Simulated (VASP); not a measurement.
# WSe2 in VASP: single point with PBEsol

Aim: the single point of WSe2 with PBEsol.

Everything below comes from runs of VASP 6.6.1. Logs are shortened: lines on timing, memory, paths and dates and some standing lists are left out, and cuts for length are marked.

**1. The cell of the first run**

The cell holds a slab with vacuum, 3 atoms: a = 3.318 Å, b = 3.318 Å, c = 16.658 Å, α = 90.00°, β = 90.00°, γ = 120.00°.

**2. Single point, PBEsol**

Input file INCAR:

```
SYSTEM = WSe2
PREC = Accurate ; ENCUT = 520
EDIFF = 1E-7 ; ISMEAR = 0
SIGMA = 0.05 ; LREAL = .FALSE.
LASPH = .TRUE. ; NELM = 60
ALGO = Normal ; ISIF = 2
LWAVE = .FALSE. ; LCHARG = .FALSE.
GGA = PS ; NBANDS = 20
```

Input file KPOINTS:

```
regular mesh
0
G
  12 12 2
  0 0 0
```

Input file POSCAR:

```
WSe2
1.0
    3.3179375931      0.0000000000      0.0000000000
   -1.6589687966      2.8734182438      0.0000000000
    0.0000000000      0.0000000000     16.6581424200
W Se
1 2
Direct
    0.0000000000      0.0000000000      0.0000000000
    0.2758342257      0.5516684513      0.0825736124
    0.2758342257      0.5516684513      0.8830005724
```

Potentials or basis: VASP PAW PBE potentials, release 64 (W_sv, Se).

The run is started by

```
$ cat potpaw_PBE.64/W_sv/POTCAR potpaw_PBE.64/Se/POTCAR > POTCAR
$ mpirun -np 1 vasp_std > vasp.out
```

OUTCAR:

```text
SYSTEM = WSe2
   PREC = Accurate
   ENCUT = 520
   EDIFF = 1E-7
   ISMEAR = 0
   LREAL = .FALSE.
   LASPH = .TRUE.
   NELM = 60
   ISIF = 2
   GGA = PS

 ion  position               nearest neighbor table
   1  0.000  0.000  0.000-   2 2.10   2 2.51   2 2.51   3 2.51   3 2.87   3 2.87
   2  0.276  0.552  0.083-   1 2.10   1 2.51   1 2.51
   3  0.276  0.552  0.883-   1 2.51   1 2.87   1 2.87

  LATTYP: Found a hexagonal cell.
 ALAT       =     3.3179375931
 C/A-ratio  =     5.0206316281

  Lattice vectors:

 A1 = (   3.3179375931,   0.0000000000,   0.0000000000)
 A2 = (  -1.6589687966,   2.8734182438,   0.0000000000)
 A3 = (   0.0000000000,   0.0000000000,  16.6581424200)

Analysis of symmetry for initial positions (statically):
=====================================================================
 Subroutine PRICEL returns:
 Original cell was already a primitive cell.

 Routine SETGRP: Setting up the symmetry group for a
 hexagonal supercell.

 Subroutine GETGRP returns: Found  2 space group operations
 (whereof  2 operations were pure point group operations)
 out of a pool of 24 trial point group operations.

The static configuration has the point symmetry C_1h.

Analysis of symmetry for dynamics (positions and initial velocities):
=====================================================================
 Subroutine PRICEL returns:
 Original cell was already a primitive cell.

 Routine SETGRP: Setting up the symmetry group for a
 hexagonal supercell.

 Subroutine GETGRP returns: Found  2 space group operations
 (whereof  2 operations were pure point group operations)
 out of a pool of 24 trial point group operations.

The dynamic configuration has the point symmetry C_1h.

 Subroutine INISYM returns: Found  2 space group operations
 (whereof  2 operations are pure point group operations),
 and found     1 'primitive' translations

----------------------------------------------------------------------------------------

                                     Primitive cell

  volume of cell :     158.8158

  direct lattice vectors                    reciprocal lattice vectors
     3.317937593  0.000000000  0.000000000     0.301392046  0.174008779  0.000000000
    -1.658968797  2.873418244  0.000000000     0.000000000  0.348017558  0.000000000
     0.000000000  0.000000000 16.658142420     0.000000000  0.000000000  0.060030703

  length of vectors
     3.317937593  3.317937593 16.658142420     0.348017558  0.348017558  0.060030703

  position of ions in fractional coordinates (direct lattice)
     0.000000000  0.000000000  0.000000000
     0.275834226  0.551668451  0.082573612
     0.275834226  0.551668451  0.883000572

  ion indices of the primitive-cell ions
   primitive index   ion index
                 1           1
                 2           2
                 3           3

----------------------------------------------------------------------------------------

 KPOINTS: regular mesh

Automatic generation of k-mesh.
 Grid dimensions read from file:
 generate k-points for:   12   12    2

 Generating k-lattice:

  Cartesian coordinates                     Fractional coordinates (reciprocal lattice)
     0.025116004  0.014500732  0.000000000     0.083333333  0.000000000  0.000000000
     0.000000000  0.029001463  0.000000000     0.000000000  0.083333333  0.000000000
     0.000000000  0.000000000  0.030015351     0.000000000  0.000000000  0.500000000

  Length of vectors
     0.029001463  0.029001463  0.030015351

  Shift w.r.t. Gamma in fractional coordinates (k-lattice)
     0.000000000  0.000000000  0.000000000

 Subroutine IBZKPT returns following result:
 ===========================================

 Found     86 irreducible k-points:

 Following reciprocal coordinates:
            Coordinates               Weight
  0.000000  0.000000  0.000000      1.000000
  0.083333  0.000000  0.000000      4.000000
  0.000000  0.083333  0.000000      2.000000
  0.166667  0.000000  0.000000      4.000000
  0.000000  0.166667  0.000000      2.000000
  0.250000  0.000000  0.000000      4.000000
[... 16 lines left out ...]
 -0.083333  0.416667  0.000000      4.000000
 -0.416667  0.333333  0.000000      4.000000
 [... further k-points ...]
   k-points           NKPTS =     86   k-points in BZ     NKDIM =     86   number of bands    NBANDS=     20
   number of dos      NEDOS =    301   number of ions     NIONS =      3
   total plane-waves  NPLWV =  98784
   dimension x,y,z NGX =    28 NGY =   28 NGZ =  126
   dimension x,y,z NGXF=    56 NGYF=   56 NGZF=  252
   ions per type =               1   2
   NGX,Y,Z   is equivalent  to a cutoff of  14.03, 14.03, 12.57 a.u.
   NGXF,Y,Z  is equivalent  to a cutoff of  28.06, 28.06, 25.15 a.u.
 SYSTEM =  WSe2
   PREC   = accura    normal or accurate (medium, high low for compatibility)
   ISTART =      0    job   : 0-new  1-cont  2-samecut
   ICHARG =      2    charge: 1-file 2-atom 10-const
   ISPIN  =      1    spin polarized calculation?
   LNONCOLLINEAR =      F non collinear calculations
   LSORBIT =      F    spin-orbit coupling
   LASPH  =      T    aspherical Exc in radial PAW
   ENCUT  =  520.0 eV  38.22 Ry    6.18 a.u.   6.17  6.17 30.97*2*pi/ulx,y,z
   NELM   =     60;   NELMIN=  2; NELMDL= -5     # of ELM steps
   EDIFF  = 0.1E-06   stopping-criterion for ELM
   LREAL  =      F    real-space projection
   EDIFFG = 0.1E-05   stopping-criterion for IOM
   NSW    =      0    number of steps for IOM
   IBRION =     -1    ionic relax: 0-MD 1-quasi-New 2-CG
   NFREE  =      0    steps in history (QN), initial steepest desc. (CG)
   ISIF   =      2    stress and relaxation
   ISYM   =      2    0-nonsym 1-usesym 2-fastsym
   POTIM  = 0.5000    time-step for ionic-motion
   TEBEG  =    0.0;   TEEND  =   0.0 temperature during run
   PSTRESS=    0.0 pullay stress
   NELECT =      26.0000    total number of electrons
   NUPDOWN=      -1.0000    fix difference up-down
   EMIN   =  10.00;   EMAX   =-10.00  energy-range for DOS
   EFERMI =   0.00;   METHOD = LEGACY
   ISMEAR =     0;   SIGMA  =   0.05  broadening in eV -4-tet -1-fermi 0-gaus
   EFERMI_NEDOS =   21; number of points for ismear=-14 and -15
   IALGO  =     38    algorithm
   IMIX   =      4    mixing-type and parameters
     AMIX     =   0.40;   BMIX     =  1.00
     AMIX_MAG =   1.60;   BMIX_MAG =  1.00
  volume/ion in A,a.u.               =      52.94       357.25
  Fermi-wavevector in a.u.,A,eV,Ry     =   0.895574  1.692389 10.912587  0.802053
  Thomas-Fermi vector in A             =   2.017923
   LORBIT       =      0    0 simple, 1 ext, 2 COOP (PROOUT), +10 PAW based schemes
   GGA     = PS    functional components
   LHFCALC =     F    Hartree Fock is set to
   AEXX    =    0.0000 exact exchange contribution
   IVDW    =     0    specifies the selected vdW correction
   LEPSILON=     F    determine dielectric tensor
   LRPA    =     F    only Hartree local field effects (RPA)
 non-spin polarized calculation
 Gauss-broadening in eV      SIGMA  =   0.05
  energy-cutoff  :      520.00
  volume of cell :      158.82
 maximum number of plane-waves:      4302
 NGX is ok and might be reduce to    28

 number of electron      26.0000000 magnetization

 Free energy of the ion-electron system (eV)
  ---------------------------------------------------
  ext. energy  EPLUGINS =         0.00000000
  ---------------------------------------------------
  free energy    TOTEN  =       -20.78636563 eV

  energy without entropy =      -20.78636563  energy(sigma->0) =      -20.78636563

 E-fermi :  -0.2570     XC(G=0):  -4.7775

 val. band max:       -0.4978419163   @ k =   0.5000   0.0000   0.5000
 cond. band min:      -0.0276240774   @ k =  -0.3333   0.1667   0.0000
 fundamental gap:      0.4702178389
 Fermi energy:        -0.2570308938

 k-point     1 :       0.0000    0.0000    0.0000
  band No.  band energies     occupation
      1     -74.8682      2.00000
      2     -39.3416      2.00000
      3     -39.0768      2.00000
      4     -38.9734      2.00000
      5     -15.9379      2.00000
      6     -14.3341      2.00000
[... 12 lines left out ...]
     19       4.1607      0.00000
     20       4.7160      0.00000

 k-point     2 :       0.0833    0.0000    0.0000
  band No.  band energies     occupation
      1     -74.8675      2.00000
      2     -39.3421      2.00000
      3     -39.0810      2.00000
      4     -38.9846      2.00000
      5     -15.8452      2.00000
      6     -14.2741      2.00000
[... 12 lines left out ...]
     19       4.3234      0.00000
     20       4.9397      0.00000

 k-point     3 :       0.0000    0.0833    0.0000
  band No.  band energies     occupation
      1     -74.8675      2.00000
      2     -39.3448      2.00000
      3     -39.0872      2.00000
      4     -38.9772      2.00000
      5     -15.8369      2.00000
      6     -14.2844      2.00000
[... 12 lines left out ...]
     19       4.3094      0.00000
     20       4.8589      0.00000

 k-point     4 :       0.1667    0.0000    0.0000
  band No.  band energies     occupation
      1     -74.8657      2.00000
      2     -39.3448      2.00000
      3     -39.0940      2.00000
      4     -39.0125      2.00000
      5     -15.5837      2.00000
      6     -14.1000      2.00000
[... 12 lines left out ...]
     19       4.7484      0.00000
     20       5.3531      0.00000

 k-point     5 :       0.0000    0.1667    0.0000
  band No.  band energies     occupation
      1     -74.8656      2.00000
      2     -39.3569      2.00000
      3     -39.1118      2.00000
      4     -38.9875      2.00000
      5     -15.5535      2.00000
      6     -14.1390      2.00000
[... 12 lines left out ...]
     19       4.7309      0.00000
     20       5.3114      0.00000
[... 353 lines left out ...]
      6     -13.6230      2.00000
[... 12 lines left out ...]
     19       5.6486      0.00000
     20       5.9729      0.00000

 k-point    22 :       0.3333    0.0833    0.0000
  band No.  band energies     occupation
      1     -74.8596      2.00000
      2     -39.3826      2.00000
      3     -39.1513      2.00000
      4     -39.0662      2.00000
      5     -14.5734      2.00000
      6     -13.3474      2.00000
[... 12 lines left out ...]
     19       5.8607      0.00000
     20       6.3549      0.00000

 k-point    23 :      -0.0833    0.4167    0.0000
  band No.  band energies     occupation
      1     -74.8591      2.00000
      2     -39.4327      2.00000
      3     -39.1505      2.00000
      4     -39.0294      2.00000
      5     -14.5358      2.00000
      6     -13.4022      2.00000
[... 12 lines left out ...]
     19       5.9513      0.00000
     20       6.3570      0.00000

 k-point    24 :      -0.4167    0.3333    0.0000
  band No.  band energies     occupation
      1     -74.8598      2.00000
      2     -39.3657      2.00000
      3     -39.1502      2.00000
      4     -39.0809      2.00000
      5     -14.5808      2.00000
      6     -13.3200      2.00000
[... 12 lines left out ...]
     19       5.6992      0.00000
     20       6.4575      0.00000

 [... further k-points ...]

------------------------ aborting loop because EDIFF is reached ----------------------------------------

  FORCE on cell =-STRESS in cart. coord.  units (eV):
  Direction    XX          YY          ZZ          XY          YZ          ZX
  --------------------------------------------------------------------------------------
  -------------------------------------------------------------------------------------
  Total       -0.8480886      8.4710006      6.4912831     -0.0000000      7.1828969     -0.0000000
  in kB       -8.5557522     85.4577920     65.4858555     -0.0000000     72.4630456     -0.0000000
  external PRESSURE =      47.4626318 kB  Pullay stress =       0.0000000 kB

 VOLUME and BASIS-vectors are now :
 -----------------------------------------------------------------------------
  energy-cutoff  :      520.00
  volume of cell :      158.82
      direct lattice vectors                 reciprocal lattice vectors
     3.317937593  0.000000000  0.000000000     0.301392046  0.174008779  0.000000000
    -1.658968797  2.873418244  0.000000000     0.000000000  0.348017558  0.000000000
     0.000000000  0.000000000 16.658142420     0.000000000  0.000000000  0.060030703

 POSITION                                       TOTAL-FORCE (eV/Angst)
 -----------------------------------------------------------------------------------
      0.00000      0.00000      0.00000         0.000000     -8.041370     -9.654196
      0.00000      1.58517      1.37552        -0.000000      6.874845      7.615916
      0.00000      1.58517     14.70915        -0.000000      1.166525      2.038281
 -----------------------------------------------------------------------------------
    total drift:                               -0.000000     -0.000028     -0.000085

  FREE ENERGIE OF THE ION-ELECTRON SYSTEM (eV)
  ---------------------------------------------------
  free  energy   TOTEN  =       -20.7863656286 eV

  energy  without entropy=      -20.7863656286  energy(sigma->0) =      -20.78636563
```

Run time: 7.5 min. Hardware: 1 thread of Intel Xeon Platinum 8375C at 2.90GHz (Ice Lake), shared host; peak memory 0.48 GiB.

What came out:

```
Free energy            : -20.7864 eV
Largest force          : 12.565 eV/Å
Band gap on the k mesh : 0.47 eV (least direct gap 0.61 eV)
```

Forces on the atoms (eV/Å):
```
W    0.000 -8.041 -9.654
Se   0.000  6.875  7.616
Se   0.000  1.167  2.038
```

Levels at points of the mesh, in eV from the valence-band top:
```tsv
k point	band 10	band 11	band 12	band 13	band 14	band 15	band 16	band 17
(0.00, 0.00, 0.00)	-3.14	-1.68	-0.33	-0.09	1.00	1.65	3.44	3.49
(0.50, 0.00, 0.00)	-3.97	-2.61	-1.45	0.00	1.44	1.57	2.49	3.77
(0.00, 0.50, 0.00)	-3.54	-3.10	-1.94	-0.99	1.43	1.90	3.43	3.72
(0.00, 0.00, 0.50)	-3.14	-1.68	-0.33	-0.09	1.00	1.65	3.44	3.49
(0.50, 0.00, 0.50)	-3.97	-2.61	-1.45	0.00	1.44	1.57	2.49	3.77
(0.00, 0.50, 0.50)	-3.54	-3.10	-1.94	-0.99	1.43	1.90	3.43	3.72
```

Caveat: the cell differs from its parent crystal (all Se atoms moved +0.438 Å, as atom 2 towards its neighbour atom 1 (W) at 2.536 Å); there is no dipole correction, which matters where the two faces differ; the PAW data sets were made with another functional, which shifts forces and pressure a little; spin-orbit coupling is left out, which moves the levels of the heavy elements.
